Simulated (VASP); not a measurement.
# Al4N3 (Pm-3m) in VASP: a series of runs

Runs on Al4N3. Level: PBE. Tasks: relaxation of cell and atoms, single point.

Program: VASP 6.6.1. These are calculated values, not measurements. Logs are shortened: lines on timing, memory, paths and dates and some standing lists are left out, and cuts for length are marked.

### Step 1. The cell of the first run

Symmetry: Pm-3m, No. 221, cubic system. The conventional cell has a = 4.228 Å, b = 4.228 Å, c = 4.228 Å, α = 90.00°, β = 90.00°, γ = 90.00°. Al (site symmetry m-3m) has 6 N at 2.11 Å within 2.8 Å. Within 2.8 Å of Al (site symmetry 4/mmm) lie 4 N at 2.11 Å. N (site symmetry 4/mmm) has 6 Al at 2.11 Å within 2.8 Å.

The cell was generated, and may not be a known phase.

### Step 2. Relaxation of cell and atoms, PBE

INCAR reads:

```
ALGO = Normal
EDIFF = 1E-7
EDIFFG = -0.08
ENCUT = 600
GGA = PE
GGA_COMPAT = F
IBRION = 2
ISIF = 3
ISMEAR = 0
LASPH = T
LCHARG = F
LREAL = F
LWAVE = F
NELM = 120
NELMIN = 4
NSW = 36
PREC = Accurate
SIGMA = 0.2
```

KPOINTS reads:

```
k-points
0
Gamma
  4 4 4
```

POSCAR reads:

```
Al4N3
1.0
    4.2275626400      0.0000000000      0.0000000000
    0.0000000000      4.2275626400      0.0000000000
    0.0000000000      0.0000000000      4.2275626400
Al N
4 3
Direct
    0.5000000000      0.5000000000      0.5000000000
    0.5000000000      0.0000000000      0.0000000000
    0.0000000000      0.5000000000      0.0000000000
    0.0000000000      0.0000000000      0.5000000000
    0.5000000000      0.5000000000      0.0000000000
    0.0000000000      0.5000000000      0.5000000000
    0.5000000000      0.0000000000      0.5000000000
```

Potentials or basis: VASP PAW PBE potentials, release 64 (Al, N).

On the command line:

```console
cat potpaw_PBE.64/Al/POTCAR potpaw_PBE.64/N/POTCAR > POTCAR
mpirun -np 1 vasp_std > vasp.out
```

OUTCAR:

```text
EDIFF = 1E-7
   EDIFFG = -0.08
   ENCUT = 600
   GGA = PE
   IBRION = 2
   ISIF = 3
   ISMEAR = 0
   LASPH = T
   LREAL = F
   NELM = 120
   NELMIN = 4
   NSW = 36
   PREC = Accurate

 ion  position               nearest neighbor table
   1  0.500  0.500  0.500-   5 2.11   6 2.11   7 2.11   5 2.11   7 2.11   6 2.11   2 2.99   3 2.99
                             2 2.99   2 2.99   4 2.99   3 2.99   2 2.99   3 2.99   4 2.99   4 2.99
   2  0.500  0.000  0.000-   5 2.11   7 2.11   7 2.11   5 2.11   3 2.99   1 2.99   4 2.99   4 2.99
                             1 2.99   3 2.99   1 2.99   1 2.99   3 2.99   4 2.99   4 2.99   3 2.99
   3  0.000  0.500  0.000-   5 2.11   6 2.11   6 2.11   5 2.11   2 2.99   1 2.99   4 2.99   4 2.99
                             2 2.99   4 2.99   4 2.99   1 2.99   2 2.99   1 2.99   1 2.99   2 2.99
   4  0.000  0.000  0.500-   6 2.11   7 2.11   6 2.11   7 2.11   2 2.99   2 2.99   3 2.99   1 2.99
                             3 2.99   3 2.99   3 2.99   1 2.99   2 2.99   1 2.99   2 2.99   1 2.99
   5  0.500  0.500  0.000-   1 2.11   2 2.11   3 2.11   1 2.11   2 2.11   3 2.11
   6  0.000  0.500  0.500-   1 2.11   3 2.11   4 2.11   3 2.11   4 2.11   1 2.11
   7  0.500  0.000  0.500-   1 2.11   2 2.11   4 2.11   2 2.11   1 2.11   4 2.11

  LATTYP: Found a simple cubic cell.
 ALAT       =     4.2275626400

  Lattice vectors:

 A1 = (   4.2275626400,   0.0000000000,   0.0000000000)
 A2 = (   0.0000000000,   4.2275626400,   0.0000000000)
 A3 = (   0.0000000000,   0.0000000000,   4.2275626400)

Analysis of symmetry for initial positions (statically):
=====================================================================
 Subroutine PRICEL returns:
 Original cell was already a primitive cell.

 Routine SETGRP: Setting up the symmetry group for a
 simple cubic supercell.

 Subroutine GETGRP returns: Found 48 space group operations
 (whereof 48 operations were pure point group operations)
 out of a pool of 48 trial point group operations.

The static configuration has the point symmetry O_h .

Analysis of symmetry for dynamics (positions and initial velocities):
=====================================================================
 Subroutine PRICEL returns:
 Original cell was already a primitive cell.

 Routine SETGRP: Setting up the symmetry group for a
 simple cubic supercell.

 Subroutine GETGRP returns: Found 48 space group operations
 (whereof 48 operations were pure point group operations)
 out of a pool of 48 trial point group operations.

The dynamic configuration has the point symmetry O_h .

 Subroutine INISYM returns: Found 48 space group operations
 (whereof 48 operations are pure point group operations),
 and found     1 'primitive' translations

----------------------------------------------------------------------------------------

                                     Primitive cell

  volume of cell :      75.5562

  direct lattice vectors                    reciprocal lattice vectors
     4.227562640  0.000000000  0.000000000     0.236542917  0.000000000  0.000000000
     0.000000000  4.227562640  0.000000000     0.000000000  0.236542917  0.000000000
     0.000000000  0.000000000  4.227562640     0.000000000  0.000000000  0.236542917

  length of vectors
     4.227562640  4.227562640  4.227562640     0.236542917  0.236542917  0.236542917

  position of ions in fractional coordinates (direct lattice)
     0.500000000  0.500000000  0.500000000
     0.500000000  0.000000000  0.000000000
     0.000000000  0.500000000  0.000000000
     0.000000000  0.000000000  0.500000000
     0.500000000  0.500000000  0.000000000
     0.000000000  0.500000000  0.500000000
     0.500000000  0.000000000  0.500000000

  ion indices of the primitive-cell ions
   primitive index   ion index
                 1           1
                 2           2
                 3           3
                 4           4
                 5           5
                 6           6
                 7           7

----------------------------------------------------------------------------------------

 KPOINTS: k-points

Automatic generation of k-mesh.
 Grid dimensions read from file:
 generate k-points for:    4    4    4

 Generating k-lattice:

  Cartesian coordinates                     Fractional coordinates (reciprocal lattice)
     0.059135729  0.000000000  0.000000000     0.250000000  0.000000000  0.000000000
     0.000000000  0.059135729  0.000000000     0.000000000  0.250000000  0.000000000
     0.000000000  0.000000000  0.059135729     0.000000000  0.000000000  0.250000000

  Length of vectors
     0.059135729  0.059135729  0.059135729

  Shift w.r.t. Gamma in fractional coordinates (k-lattice)
     0.000000000  0.000000000  0.000000000

 Subroutine IBZKPT returns following result:
 ===========================================

 Found     10 irreducible k-points:

 Following reciprocal coordinates:
            Coordinates               Weight
  0.000000  0.000000  0.000000      1.000000
  0.250000  0.000000  0.000000      6.000000
  0.500000  0.000000  0.000000      3.000000
  0.250000  0.250000  0.000000     12.000000
  0.500000  0.250000  0.000000     12.000000
  0.500000  0.500000  0.000000      3.000000
  0.250000  0.250000  0.250000      8.000000
  0.500000  0.250000  0.250000     12.000000
  0.500000  0.500000  0.250000      6.000000
  0.500000  0.500000  0.500000      1.000000
   k-points           NKPTS =     10   k-points in BZ     NKDIM =     10   number of bands    NBANDS=     17
   number of dos      NEDOS =    301   number of ions     NIONS =      7
   total plane-waves  NPLWV =  46656
   dimension x,y,z NGX =    36 NGY =   36 NGZ =   36
   dimension x,y,z NGXF=    72 NGYF=   72 NGZF=   72
   ions per type =               4   3
   NGX,Y,Z   is equivalent  to a cutoff of  14.16, 14.16, 14.16 a.u.
   NGXF,Y,Z  is equivalent  to a cutoff of  28.31, 28.31, 28.31 a.u.
 SYSTEM =  unknown system
   PREC   = accura    normal or accurate (medium, high low for compatibility)
   ISTART =      0    job   : 0-new  1-cont  2-samecut
   ICHARG =      2    charge: 1-file 2-atom 10-const
   ISPIN  =      1    spin polarized calculation?
   LNONCOLLINEAR =      F non collinear calculations
   LSORBIT =      F    spin-orbit coupling
   LASPH  =      T    aspherical Exc in radial PAW
   ENCUT  =  600.0 eV  44.10 Ry    6.64 a.u.   8.44  8.44  8.44*2*pi/ulx,y,z
   NELM   =    120;   NELMIN=  4; NELMDL= -5     # of ELM steps
   EDIFF  = 0.1E-06   stopping-criterion for ELM
   LREAL  =      F    real-space projection
   EDIFFG = -.8E-01   stopping-criterion for IOM
   NSW    =     36    number of steps for IOM
   IBRION =      2    ionic relax: 0-MD 1-quasi-New 2-CG
   NFREE  =      1    steps in history (QN), initial steepest desc. (CG)
   ISIF   =      3    stress and relaxation
   ISYM   =      2    0-nonsym 1-usesym 2-fastsym
   POTIM  = 0.5000    time-step for ionic-motion
   TEBEG  =    0.0;   TEEND  =   0.0 temperature during run
   PSTRESS=    0.0 pullay stress
   NELECT =      27.0000    total number of electrons
   NUPDOWN=      -1.0000    fix difference up-down
   EMIN   =  10.00;   EMAX   =-10.00  energy-range for DOS
   EFERMI =   0.00;   METHOD = LEGACY
   ISMEAR =     0;   SIGMA  =   0.20  broadening in eV -4-tet -1-fermi 0-gaus
   EFERMI_NEDOS =   21; number of points for ismear=-14 and -15
   IALGO  =     38    algorithm
   IMIX   =      4    mixing-type and parameters
     AMIX     =   0.40;   BMIX     =  1.00
     AMIX_MAG =   1.60;   BMIX_MAG =  1.00
  volume/ion in A,a.u.               =      10.79        72.84
  Fermi-wavevector in a.u.,A,eV,Ry     =   1.161732  2.195356 18.362719  1.349622
  Thomas-Fermi vector in A             =   2.298301
   LORBIT       =      0    0 simple, 1 ext, 2 COOP (PROOUT), +10 PAW based schemes
   GGA     = PE    functional components
   LHFCALC =     F    Hartree Fock is set to
   AEXX    =    0.0000 exact exchange contribution
   IVDW    =     0    specifies the selected vdW correction
   LEPSILON=     F    determine dielectric tensor
   LRPA    =     F    only Hartree local field effects (RPA)
 conjugate gradient relaxation of ions
 non-spin polarized calculation
 Gauss-broadening in eV      SIGMA  =   0.20
  energy-cutoff  :      600.00
  volume of cell :       75.56
 maximum number of plane-waves:      2560
 NGX is ok and might be reduce to    36

--------------------------------------- Ionic step        1  -------------------------------------------

 number of electron      27.0000004 magnetization

 Free energy of the ion-electron system (eV)
  ---------------------------------------------------
  ext. energy  EPLUGINS =         0.00000000
  ---------------------------------------------------
  free energy    TOTEN  =       -44.44504328 eV

  energy without entropy =      -44.40560525  energy(sigma->0) =      -44.42532426

------------------------ aborting loop because EDIFF is reached ----------------------------------------

  FORCE on cell =-STRESS in cart. coord.  units (eV):
  Direction    XX          YY          ZZ          XY          YZ          ZX
  --------------------------------------------------------------------------------------
  -------------------------------------------------------------------------------------
  Total       -6.4904485     -6.4904485     -6.4904485      0.0000000     -0.0000000      0.0000000
  in kB     -137.6306416   -137.6306416   -137.6306416      0.0000000     -0.0000000      0.0000000
  external PRESSURE =    -137.6306416 kB  Pullay stress =       0.0000000 kB
[... 67 lines left out ...]
  energy  without entropy=      -44.6416938121  energy(sigma->0) =      -44.66198559

--------------------------------------- Ionic step        3  -------------------------------------------

 number of electron      27.0000000 magnetization

 Free energy of the ion-electron system (eV)
  ---------------------------------------------------
  ext. energy  EPLUGINS =         0.00000000
  ---------------------------------------------------
  free energy    TOTEN  =       -44.75742492 eV

  energy without entropy =      -44.71770115  energy(sigma->0) =      -44.73756303

 E-fermi :  11.8454     XC(G=0): -11.6162

 val. band max:       11.8253857674   @ k =   0.5000   0.2500   0.0000
 cond. band min:      12.0493399942   @ k =   0.2500   0.2500   0.0000
 fundamental gap:      0.2239542268
 Fermi energy:        11.8453660152

 k-point     1 :       0.0000    0.0000    0.0000
  band No.  band energies     occupation
      1      -8.1660      2.00000
      2      -4.8310      2.00000
      3      -4.8310      2.00000
      4       1.9716      2.00000
      5       1.9716      2.00000
      6       1.9716      2.00000
[... 9 lines left out ...]
     16      13.2400      0.00000
     17      14.2456      0.00000
[... 212 lines left out ...]
  FREE ENERGIE OF THE ION-ELECTRON SYSTEM (eV)
  ---------------------------------------------------
  free  energy   TOTEN  =       -44.7574249195 eV

  energy  without entropy=      -44.7177011500  energy(sigma->0) =      -44.73756303

 reached required accuracy - stopping structural energy minimisation
```

It took 64 s on 1 thread of Intel Xeon 8481C, shared host; peak memory 0.2 GiB.

Results:

```
Free energy                           : -44.7574 eV
Relaxed volume                        : 9.83 Å³/atom
Relaxed cell                          : a = 4.098 Å, b = 4.098 Å, c = 4.098 Å, α = 90.00°, β = 90.00°, γ = 90.00°
Space group after relaxing (to 0.1 Å) : Pm-3m (No. 221)
Energy gained by relaxing             : 44.6 meV/atom
Ionic steps                           : 3
Pressure after relaxing               : 0.1 GPa
Band gap on the k mesh                : zero (an odd number of electrons rules out a gap without spin polarisation)
```

The path:
```
step  energy change (eV)  largest force (eV/Å)  pressure (GPa)  volume (Å³)
   1              0.0000                0.0000          -13.76        75.56
   2             -0.2372                0.0000            8.33        65.86
   3             -0.3124                0.0000            0.09        68.82
```

Final structure:
```
Al N
1.0
     4.09798    0.00000    0.00000
     0.00000    4.09798    0.00000
     0.00000    0.00000    4.09798
Al N
4 3
Cartesian
  2.0490 2.0490 2.0490
  2.0490 0.0000 0.0000
  0.0000 2.0490 0.0000
  0.0000 0.0000 2.0490
  2.0490 2.0490 0.0000
  0.0000 2.0490 2.0490
  2.0490 0.0000 2.0490
```

Levels at points of the mesh, in eV from the Fermi level:
```csv
k point,band 9,band 10,band 11,band 12,band 13,band 14,band 15,band 16,band 17
"(0.00, 0.00, 0.00)",-6.15,-5.98,-4.67,-4.67,-4.67,1.09,1.39,1.39,2.40
"(0.50, 0.00, 0.00)",-7.25,-7.16,-5.04,-5.04,-2.29,-1.50,1.26,1.26,3.97
"(0.50, 0.50, 0.00)",-7.35,-7.35,-4.57,-4.54,-3.03,-0.88,1.39,1.39,4.84
"(0.50, 0.50, 0.50)",-4.52,-4.52,-4.51,-4.51,-4.51,2.74,2.74,2.74,3.24
```

Caveat: the k points lie up to 0.38 Å⁻¹ apart in the final cell, too coarse for converged energies and pressures of a metal; an odd number of electrons without spin polarisation forces a metal; a magnetic or distorted state may lie lower.

### Step 3. Single point, PBE

This run uses another cell than the first one, of 9.87 Å³/atom.

INCAR reads:

```
PREC = Accurate
ENCUT = 600
EDIFF = 1E-6
ISMEAR = 0
SIGMA = 0.2
LREAL = F
LASPH = T
NELM = 120
ALGO = Normal
ISIF = 2
LWAVE = F
LCHARG = F
GGA = PE
NBANDS = 22
GGA_COMPAT = F
```

KPOINTS reads:

```
Automatic mesh
0
Gamma
  4 4 4
```

POSCAR: that of step 2 with these lines changed.

```diff
@@ -2,5 +2,5 @@
 1.0
-    4.2275626400      0.0000000000      0.0000000000
-    0.0000000000      4.2275626400      0.0000000000
-    0.0000000000      0.0000000000      4.2275626400
+    4.1037997799      0.0000000000      0.0000000000
+    0.0000000000      4.1037997799      0.0000000000
+    0.0000000000      0.0000000000      4.1037997799
 Al N
```

Potentials or basis: VASP PAW PBE potentials, release 64 (Al, N).

On the command line:

```console
cat potpaw_PBE.64/Al/POTCAR potpaw_PBE.64/N/POTCAR > POTCAR
mpirun -np 1 vasp_std > vasp.out
```

Wall time 20 s (1 thread of Intel Xeon 8481C, shared host); peak memory 0.2 GiB.

The run converged. Its results:

| Property | Result |
| --- | --- |
| Free energy | -44.7482 eV |
| Pressure | -0.6 GPa |
| Band gap on the k mesh | zero (an odd number of electrons rules out a gap without spin polarisation) |

Levels at points of the mesh, in eV from the Fermi level:
```tsv
k point	band 9	band 10	band 11	band 12	band 13	band 14	band 15	band 16	band 17	band 18
(0.00, 0.00, 0.00)	-6.12	-5.97	-4.65	-4.65	-4.65	1.06	1.36	1.36	2.42	2.42
(0.50, 0.00, 0.00)	-7.23	-7.13	-5.02	-5.02	-2.28	-1.51	1.26	1.26	3.93	4.21
(0.50, 0.50, 0.00)	-7.32	-7.32	-4.55	-4.52	-3.01	-0.87	1.38	1.38	4.82	4.82
(0.50, 0.50, 0.50)	-4.50	-4.50	-4.49	-4.49	-4.49	2.73	2.73	2.73	3.23	3.23
```

Caveat: the k points lie up to 0.38 Å⁻¹ apart, too coarse for converged energies and pressures of a metal; an odd number of electrons without spin polarisation forces a metal; a magnetic or distorted state may lie lower.

The gap in the log of VASP goes by the Fermi energy; the results here count the filled bands.